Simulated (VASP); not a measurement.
Ir3O, 8 atoms in the cell. The structure is hexagonal, space group P6_322 (No. 182). Conventional cell: a = 4.973 Å, b = 4.973 Å, c = 4.590 Å, α = 90.00°, β = 90.00°, γ = 120.00°. Ir (site symmetry 2) has 2 O at 2.00 Å and 12 Ir at 2.80 to 2.92 Å within 3.0 Å. Within 2.7 Å of O (site symmetry 32) lie 6 Ir at 2.00 Å. 

| Quantity | Value |
| --- | --- |
| Program | VASP 6.6.1 |
| Task | relaxation of cell and atoms |
| Functional | PBE |
| Potentials or basis | VASP PAW PBE potentials, release 64 (Ir, O) |
| Cutoff | 600 eV |
| k mesh | 6 × 6 × 4 |
| Occupations | gaussian, width 0.1 eV |
| Spin | no spin polarisation |
| Dipole correction | no |
| Further INCAR settings | ALGO = Normal; EDIFF = 1e-06; IBRION = 2; EDIFFG = -0.05; NSW = 80; ISIF = 3 |

Potentials or basis: VASP PAW PBE potentials, release 64 (Ir, O).

Run with:

```sh
$ cat potpaw_PBE.64/Ir/POTCAR potpaw_PBE.64/O/POTCAR > POTCAR
$ mpirun -np 1 vasp_std > vasp.out
```

Hardware: 1 thread of Intel(R) Xeon(R) 6975P-C (Granite Rapids), with other jobs on the host.

**Question.** Estimate the wall time of this run.

**Answer.** Run time: 12 min on 1 thread of Intel(R) Xeon(R) 6975P-C (Granite Rapids), with other jobs on the host, peak memory 0.3 GiB. Counts: scf iterations 194, k points 21, ion steps 21.
